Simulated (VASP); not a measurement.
# InP (R3m) in VASP: single point with r2SCAN

Aim: the single point of InP with r2SCAN.

Everything below comes from runs of VASP 6.6.1. Logs are shortened: lines on timing, memory, paths and dates and some standing lists are left out, and cuts for length are marked.

## 1. The cell of the first run

It takes space group R3m (No. 160, trigonal). The conventional cell has a = 4.010 Å, b = 4.010 Å, c = 10.483 Å, α = 90.00°, β = 90.00°, γ = 120.00°. In (site symmetry 3m) has 4 P at 2.50 to 2.54 Å within 3.3 Å. Within 3.3 Å of P (site symmetry 3m) lie 4 In at 2.50 to 2.54 Å.

## 2. Single point, r2SCAN, non-collinear spin, zero start, spin-orbit coupling (epitaxial 111 strain -4.0%)

POSCAR

```
InP
1.0
    0.1269803476      2.9626164771      2.9626164771
    2.9626164771      0.1269803476      2.9626164771
    2.9626164771      2.9626164771      0.1269803476
In P
1 1
Direct
    0.0038013597      0.0038013597      0.0038013597
    0.2461986403      0.2461986403      0.2461986403
```

INCAR.step1

```
SYSTEM = InP
ALGO = Normal ; EDIFF = 1E-4
ENCUT = 520 ; GGA = PE
GGA_COMPAT = .False. ; ISMEAR = -1
LASPH = .True. ; LCHARG = .False.
LREAL = .False. ; LSORBIT = .True.
LWAVE = .True. ; MAGMOM = 0 0 0 0 0 0
NBANDS = 30 ; NELM = 150
PREC = Accurate ; SIGMA = 0.02
```

INCAR.step2

```
SYSTEM = InP
ALGO = Normal ; EDIFF = 1E-6
ENCUT = 520 ; GGA_COMPAT = .False.
ISIF = 2 ; ISMEAR = -1
ISTART = 1 ; LASPH = .True.
LCHARG = .False. ; LMIXTAU = .True.
LORBIT = 11 ; LORBMOM = .True.
LREAL = .False. ; LSORBIT = .True.
LWAVE = .False. ; MAGMOM = 0 0 0 0 0 0
METAGGA = R2SCAN ; NBANDS = 30
NELM = 150 ; PREC = Accurate
SIGMA = 0.02
```

KPOINTS

```
k-points
0
Gamma
  8 8 8
  0 0 0
```

Potentials or basis: VASP PAW PBE potentials, release 64 (In_d, P).

Launch:

```console
$ cat potpaw_PBE.64/In_d/POTCAR potpaw_PBE.64/P/POTCAR > POTCAR
$ cp INCAR.step1 INCAR
$ mpirun -np 1 vasp_ncl > vasp.out
$ cp INCAR.step2 INCAR
$ mpirun -np 1 vasp_ncl > vasp.out
```

OUTCAR:

```text
SYSTEM = InP
   EDIFF = 1E-6
   ENCUT = 520
   ISIF = 2
   ISMEAR = -1
   ISTART = 1
   LASPH = .True.
   LORBIT = 11
   LREAL = .False.
   LSORBIT = .True.
   METAGGA = R2SCAN
   NELM = 150
   PREC = Accurate

 ion  position               nearest neighbor table
   1  0.004  0.004  0.004-   2 2.50   2 2.50   2 2.50   2 2.54
   2  0.246  0.246  0.246-   1 2.50   1 2.50   1 2.50   1 2.54

  LATTYP: Found a trigonal (rhomboedric) cell.
 ALAT       =     4.1916961709
 COS(alpha) =     0.5423627044

  Lattice vectors:

 A1 = (   0.1269803476,   2.9626164771,   2.9626164771)
 A2 = (   2.9626164771,   0.1269803476,   2.9626164771)
 A3 = (   2.9626164771,   2.9626164771,   0.1269803476)

Analysis of symmetry for initial positions (statically):
=====================================================================
 Subroutine PRICEL returns:
 Original cell was already a primitive cell.

 Routine SETGRP: Setting up the symmetry group for a
 trigonal (rhombohedral) supercell.

 Subroutine GETGRP returns: Found  6 space group operations
 (whereof  6 operations were pure point group operations)
 out of a pool of 12 trial point group operations.

The static configuration has the point symmetry C_3v.

Analysis of symmetry for dynamics (positions and initial velocities):
=====================================================================
 Subroutine PRICEL returns:
 Original cell was already a primitive cell.

 Routine SETGRP: Setting up the symmetry group for a
 trigonal (rhombohedral) supercell.

 Subroutine GETGRP returns: Found  6 space group operations
 (whereof  6 operations were pure point group operations)
 out of a pool of 12 trial point group operations.

The dynamic configuration has the point symmetry C_3v.

Analysis of structural, dynamic, and magnetic symmetry:
=====================================================================
 Subroutine PRICEL returns:
 Original cell was already a primitive cell.

 Routine SETGRP: Setting up the symmetry group for a
 trigonal (rhombohedral) supercell.

 Subroutine GETGRP returns: Found  6 space group operations
 (whereof  6 operations were pure point group operations)
 out of a pool of 12 trial point group operations.

The overall configuration has the point symmetry C_3v.

 Subroutine INISYM returns: Found  6 space group operations
 (whereof  6 operations are pure point group operations),
 and found     1 'primitive' translations

----------------------------------------------------------------------------------------

                                     Primitive cell

  volume of cell :      48.6648

  direct lattice vectors                    reciprocal lattice vectors
     0.126980348  2.962616477  2.962616477    -0.180026767  0.172627789  0.172627789
     2.962616477  0.126980348  2.962616477     0.172627789 -0.180026767  0.172627789
     2.962616477  2.962616477  0.126980348     0.172627789  0.172627789 -0.180026767

  length of vectors
     4.191696171  4.191696171  4.191696171     0.303332068  0.303332068  0.303332068

  position of ions in fractional coordinates (direct lattice)
     0.003801360  0.003801360  0.003801360
     0.246198640  0.246198640  0.246198640

  ion indices of the primitive-cell ions
   primitive index   ion index
                 1           1
                 2           2

----------------------------------------------------------------------------------------

 KPOINTS: k-points

Automatic generation of k-mesh.
 Grid dimensions read from file:
 generate k-points for:    8    8    8

 Generating k-lattice:

  Cartesian coordinates                     Fractional coordinates (reciprocal lattice)
    -0.022503346  0.021578474  0.021578474     0.125000000 -0.000000000 -0.000000000
     0.021578474 -0.022503346  0.021578474    -0.000000000  0.125000000 -0.000000000
     0.021578474  0.021578474 -0.022503346    -0.000000000 -0.000000000  0.125000000

[... 86 lines left out ...]
   LRPA    =     F    only Hartree local field effects (RPA)
  energy-cutoff  :      520.00
  volume of cell :       48.66
 maximum number of plane-waves:      2664
   NGX = 15   NGY = 15   NGZ = 15

 number of electron      18.0000003 magnetization      -0.0000000      0.0000000     -0.0000000

 number of electron      18.0000003 magnetization       0.0000000     -0.0000000      0.0000000

 Free energy of the ion-electron system (eV)
  ---------------------------------------------------
  ext. energy  EPLUGINS =         0.00000000
  ---------------------------------------------------
  free energy    TOTEN  =       -32.25331471 eV

  energy without entropy =      -32.25331471  energy(sigma->0) =      -32.25331471

 E-fermi :   5.9584     XC(G=0): -10.0450

 val. band max:        5.6015096973   @ k =   0.0000   0.0000   0.0000
 cond. band min:       6.5945878781   @ k =   0.0000   0.0000   0.0000
 fundamental gap:      0.9930781808
 Fermi energy:         5.9584187102

 k-point     1 :       0.0000    0.0000    0.0000
  band No.  band energies     occupation
      1      -9.7761      1.00000
      2      -9.7761      1.00000
      3      -9.7719      1.00000
      4      -9.7719      1.00000
      5      -9.0045      1.00000
      6      -9.0045      1.00000
[... 781 lines left out ...]
     29      16.4145      0.00000
     30      16.4354      0.00000

 [... further k-points ...]
[... 5 lines left out ...]
  --------------------------------------------------------------------------------------
  -------------------------------------------------------------------------------------
  Total        1.2540902      1.2540902      1.2540902     -0.6613819     -0.6613819     -0.6613819
  in kB       41.2880270     41.2880270     41.2880270    -21.7744736    -21.7744736    -21.7744736
  external PRESSURE =      41.2880270 kB  Pullay stress =       0.0000000 kB

 VOLUME and BASIS-vectors are now :
 -----------------------------------------------------------------------------
  energy-cutoff  :      520.00
  volume of cell :       48.66
      direct lattice vectors                 reciprocal lattice vectors
     0.126980348  2.962616477  2.962616477    -0.180026767  0.172627789  0.172627789
     2.962616477  0.126980348  2.962616477     0.172627789 -0.180026767  0.172627789
     2.962616477  2.962616477  0.126980348     0.172627789  0.172627789 -0.180026767

 POSITION                                       TOTAL-FORCE (eV/Angst)
 -----------------------------------------------------------------------------------
      0.02301      0.02301      0.02301        -0.003634     -0.003634     -0.003634
      1.49005      1.49005      1.49005         0.003634      0.003634      0.003634
 -----------------------------------------------------------------------------------
    total drift:                               -0.000093     -0.000093     -0.000093

  FREE ENERGIE OF THE ION-ELECTRON SYSTEM (eV)
  ---------------------------------------------------
  free  energy   TOTEN  =       -32.2533147082 eV

  energy  without entropy=      -32.2533147081  energy(sigma->0) =      -32.25331471

 orbital moment (x)

 # of ion     p       d       tot
 ----------------------------------------
  1        -0.000  -0.000  -0.000
  2         0.000   0.000   0.000
 ----------------------------------------
           -0.000  -0.000  -0.000

 orbital moment (y)

 # of ion     p       d       tot
 ----------------------------------------
  1        -0.000   0.000  -0.000
  2        -0.000   0.000  -0.000
 ----------------------------------------
           -0.000   0.000  -0.000

 orbital moment (z)

 # of ion     p       d       tot
 ----------------------------------------
  1         0.000   0.000   0.000
  2         0.000   0.000   0.000
 ----------------------------------------
            0.000   0.000   0.000

 Spin-Orbit-Coupling matrix elements

 Ion:    1  E_soc:     -0.0688870
 l=   1
     0.0000000    -0.0051503    -0.0051503
    -0.0051503     0.0000000    -0.0051503
    -0.0051503    -0.0051503     0.0000000
 l=   2
     0.0000000    -0.0013005     0.0000000    -0.0013005    -0.0050304
    -0.0013005     0.0000000    -0.0037728    -0.0013005    -0.0012576
     0.0000000    -0.0037728     0.0000000    -0.0037728     0.0000000
    -0.0013005    -0.0013005    -0.0037728     0.0000000    -0.0012576
    -0.0050304    -0.0012576     0.0000000    -0.0012576     0.0000000
 l=   3
     0.0000000     0.0000000     0.0000000     0.0000000     0.0000000     0.0000000     0.0000000
     0.0000000     0.0000000     0.0000000     0.0000000     0.0000000     0.0000000     0.0000000
     0.0000000     0.0000000     0.0000000     0.0000000     0.0000000     0.0000000     0.0000000
     0.0000000     0.0000000     0.0000000     0.0000000     0.0000000     0.0000000     0.0000000
     0.0000000     0.0000000     0.0000000     0.0000000     0.0000000     0.0000000     0.0000000
     0.0000000     0.0000000     0.0000000     0.0000000     0.0000000     0.0000000     0.0000000
     0.0000000     0.0000000     0.0000000     0.0000000     0.0000000     0.0000000     0.0000000

 Ion:    2  E_soc:     -0.0010342
 l=   1
     0.0000000    -0.0001724    -0.0001724
    -0.0001724     0.0000000    -0.0001724
    -0.0001724    -0.0001724     0.0000000
 l=   2
     0.0000000     0.0000000     0.0000000     0.0000000     0.0000000
     0.0000000     0.0000000     0.0000000     0.0000000     0.0000000
     0.0000000     0.0000000     0.0000000     0.0000000     0.0000000
     0.0000000     0.0000000     0.0000000     0.0000000     0.0000000
     0.0000000     0.0000000     0.0000000     0.0000000     0.0000000
 l=   3
     0.0000000     0.0000000     0.0000000     0.0000000     0.0000000     0.0000000     0.0000000
     0.0000000     0.0000000     0.0000000     0.0000000     0.0000000     0.0000000     0.0000000
     0.0000000     0.0000000     0.0000000     0.0000000     0.0000000     0.0000000     0.0000000
     0.0000000     0.0000000     0.0000000     0.0000000     0.0000000     0.0000000     0.0000000
     0.0000000     0.0000000     0.0000000     0.0000000     0.0000000     0.0000000     0.0000000
     0.0000000     0.0000000     0.0000000     0.0000000     0.0000000     0.0000000     0.0000000
     0.0000000     0.0000000     0.0000000     0.0000000     0.0000000     0.0000000     0.0000000

 total charge

# of ion       s       p       d       tot
------------------------------------------
    1        0.821   0.838   9.909  11.568
    2        1.016   1.537   0.000   2.553
--------------------------------------------------
tot          1.836   2.376   9.909  14.121

 magnetization (x)

# of ion       s       p       d       tot
------------------------------------------
    1       -0.000  -0.000   0.000  -0.000
    2        0.000  -0.000   0.000  -0.000
--------------------------------------------------
tot          0.000  -0.000   0.000  -0.000

 magnetization (y)

# of ion       s       p       d       tot
------------------------------------------
    1        0.000   0.000  -0.000   0.000
    2        0.000   0.000   0.000   0.000
--------------------------------------------------
tot          0.000   0.000  -0.000   0.000

 magnetization (z)

# of ion       s       p       d       tot
------------------------------------------
    1        0.000   0.000   0.000   0.000
    2        0.000   0.000   0.000   0.000
--------------------------------------------------
tot          0.000   0.000   0.000   0.000
```

Wall time 21 min (1 thread of Intel Xeon Platinum 8259CL at 2.50GHz (Skylake/Cascade Lake), shared host); peak memory 0.53 GiB.

What came out:

```yaml
Free_energy: -32.2533 eV
Pressure: 4.1 GPa
Largest_force: 0.006 eV/Å
Net_moment: 0.00 μB per cell
Valence_electrons_inside_the_program's_atomic_spheres: In 11.57; P 2.55
```

Forces on the atoms (eV/Å):
```
In  -0.004 -0.004 -0.004
P    0.004  0.004  0.004
```

Moments on the atoms (μB; x, y, z):
```
In  0.00 0.00 0.00
P   0.00 0.00 0.00
```

Caveat: the cell differs from its parent crystal (epitaxial 111 strain -4.0%); the PAW data sets were made with another functional, which shifts forces and pressure a little.
